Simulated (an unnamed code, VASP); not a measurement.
# Two plane-wave programs on Si2Sb2Se

Contents of INCAR:

```
SYSTEM = Si2Sb2Se
PREC = Accurate
ENCUT = 600
EDIFF = 1E-6
ISMEAR = 0
SIGMA = 0.1
LREAL = .False.
LASPH = .True.
NELM = 60
ALGO = Normal
ISIF = 3
LWAVE = .False.
LCHARG = .False.
GGA = PE
IBRION = 2
NSW = 90
EDIFFG = -0.04
```

Contents of KPOINTS:

```
regular mesh
0
Gamma
  6 6 2
  0 0 0
```

Contents of POSCAR:

```
Si2Sb2Se
1.0
    4.6716428000      0.0000000000      0.0000000000
   -2.3358214000      4.0457613400      0.0000000000
    0.0000000000      0.0000000000      7.6723387100
Si Sb Se
2 2 1
Direct
    0.6666666700      0.3333333300      0.6276000100
    0.3333333300      0.6666666700      0.3723999900
    0.6666666700      0.3333333300      0.2499200000
    0.3333333300      0.6666666700      0.7500800000
    0.0000000000      0.0000000000      0.0000000000
```

Input for the unnamed code:

```yaml
crystal:
  lattice:
    - [4.6716428, 0.0, 0.0]
    - [-2.3358214, 4.04576134, 0.0]
    - [0.0, 0.0, 7.67233871]
  atoms:
    - { symbol: Si, position: [0.66666667, 0.33333333, 0.62760001] }
    - { symbol: Si, position: [0.33333333, 0.66666667, 0.37239999] }
    - { symbol: Sb, position: [0.66666667, 0.33333333, 0.24992] }
    - { symbol: Sb, position: [0.33333333, 0.66666667, 0.75008] }
    - { symbol: Se, position: [0.0, 0.0, 0.0] }
basis:
  ecutwfc: 420
kpoints:
  mp_grid: { grid: [6, 6, 2] }
hamiltonian:
  xc: pbe
scf:
  occupations: { method: gaussian, width: 0.1 }
  lower_state_search: "off"
output:
  forces: true
  stress: true
  eigenvalues: true
relax:
  adjacent_minimum: "off"
  f_tol: 0.04
  max_steps: 70
  cell: { stress_tol: 0.4 }
```

Change from the starting cell: species swapped into the EuMg2Bi2 type (P-3m1, No. 164).

Alike in both runs: task relaxation of cell and atoms; functional PBE; k mesh 6 × 6 × 2; occupations gaussian, width 0.1 eV; no spin polarisation.

|  | VASP | unnamed code |
| --- | --- | --- |
| version | VASP 6.6.1 | unnamed code |
| potentials or method | VASP PAW PBE potentials, release 64 (Si, Sb, Se), cutoff 600 eV | scalar-relativistic, plane waves, PAW |
| valence electrons in the cell | 24 | 54 |

The unnamed code gave:

```
gap on the k mesh at the Fermi level, each at its own relaxed structure (eV) : none
relaxed volume (Å³/atom)                                                     : 22.84
relaxed cell length with the largest relative difference (Å)                 : 9.091
```

Task: What did VASP give for the same quantities?

Result: gap on the k mesh at the Fermi level, each at its own relaxed structure (eV): none; relaxed volume (Å³/atom): 22.87; relaxed cell length with the largest relative difference (Å): 9.100.

A gap of «none» marks a metal or a gap that the smearing closes. VASP's potentials hold 24 valence electrons a cell and the unnamed code's 54, so a difference there can come from the potentials and not from the codes.

The k mesh is coarse, so the values compare programs but aren't converged. Spin-orbit coupling is off throughout. Noted on VASP's run: the volume moved by over 15 %.

Run times:

- unnamed code: 56 s of wall time on 1 thread of an Arm Neoverse V1, started by `dft run input.yaml --threads 1 --pin off --max-ram 2560MiB --backend cpu --events-out ev --progress --plain --runs-dir out`.

Each run was timed once on a shared host, so it is rough. The unnamed code's time covers its whole relaxation, of 12 steps. The unnamed code was a development build. These times show the scale of the cost.
